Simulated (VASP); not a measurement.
**PbO: relaxation of shape and atoms at fixed volume with PBE**

The system is PbO.

```
CELL_PARAMETERS angstrom
4.10154 0.00000 0.00000
0.00000 4.10154 0.00000
0.00000 0.00000 5.85898
ATOMIC_POSITIONS crystal
Pb 0.50000 0.00000 0.20490
Pb 0.00000 0.50000 0.79510
O 0.00000 0.00000 0.00000
O 0.50000 0.50000 0.00000
```

```json
{
  "Program": "VASP 6.6.1",
  "Task": "relaxation of shape and atoms at fixed volume",
  "Functional": "PBE",
  "Potentials or basis": "VASP PAW PBE potentials, release 64 (Pb_d, O)",
  "Cutoff": "600 eV",
  "k mesh": "8 × 8 × 6",
  "Occupations": "gaussian, width 0.05 eV",
  "Spin": "no spin polarisation",
  "Dipole correction": "no",
  "Further INCAR settings": "ALGO = Normal; EDIFF = 1e-06; IBRION = 2; EDIFFG = -0.01; NSW = 60; ISIF = 4"
}
```

The energy gained by relaxing is 3.1 meV/atom, the ionic steps are 7 and the pressure after relaxing is -0.4 GPa. The largest force after relaxing is 0.005 eV/Å. The band gap on the k mesh is 1.78 eV (least direct gap 1.78 eV).

Forces in eV/Å, atoms in the order of the input:
```
Pb   0.000  0.000 -0.005
Pb   0.000  0.000  0.005
O    0.000  0.000  0.000
O    0.000  0.000  0.000
```

Step by step:
| step | energy change (eV) | largest force (eV/Å) | pressure (GPa) | volume (Å³) |
| --- | --- | --- | --- | --- |
| 1 | 0.0000 | 0.3265 | -1.88 | 98.56 |
| 2 | -0.0077 | 0.1189 | -1.21 | 98.56 |
| 3 | -0.0092 | 0.0198 | -0.76 | 98.56 |
| 4 | -0.0108 | 0.0119 | -0.67 | 98.56 |
| 5 | -0.0119 | 0.0045 | -0.56 | 98.56 |
| 6 | -0.0124 | 0.0118 | -0.35 | 98.56 |
| 7 | -0.0125 | 0.0051 | -0.42 | 98.56 |

Final structure:
```yaml
crystal:
  lattice:
    - [4.06406, 0.00000, 0.00000]
    - [0.00000, 4.06406, 0.00000]
    - [0.00000, 0.00000, 5.96755]
  atoms:
    - { symbol: Pb, position: [0.50000, 0.00000, 0.19981] }
    - { symbol: Pb, position: [0.00000, 0.50000, 0.80019] }
    - { symbol: O, position: [0.00000, 0.00000, 0.00000] }
    - { symbol: O, position: [0.50000, 0.50000, 0.00000] }
```

Levels at points of the mesh, in eV from the valence-band top:
```csv
k point,band 16,band 17,band 18,band 19,band 20,band 21,band 22,band 23,band 24
"(0.00, 0.00, 0.00)",-3.78,-1.40,-1.38,-1.38,0.00,1.78,4.02,5.81,5.81
"(0.50, 0.00, 0.00)",-2.88,-2.63,-2.63,-1.16,-1.16,3.10,3.10,5.38,5.38
"(0.50, 0.50, 0.00)",-3.09,-1.55,-1.55,-0.77,-0.77,2.10,2.10,5.31,5.31
"(0.00, 0.00, 0.50)",-3.75,-1.41,-1.39,-1.39,-0.67,1.80,4.15,4.80,4.80
"(0.50, 0.00, 0.50)",-3.05,-2.62,-2.62,-0.86,-0.86,2.86,2.86,6.01,6.01
"(0.50, 0.50, 0.50)",-3.21,-1.71,-1.71,-0.77,-0.77,3.68,3.68,3.93,3.93
```

Wall time 8.1 min on 1 thread of Intel(R) Xeon(R) Platinum 8488C (Sapphire Rapids) (shared host), peak memory 0.34 GiB.

Caveat: spin-orbit coupling is left out, which moves the levels of the heavy elements. A k mesh can miss the band edges.
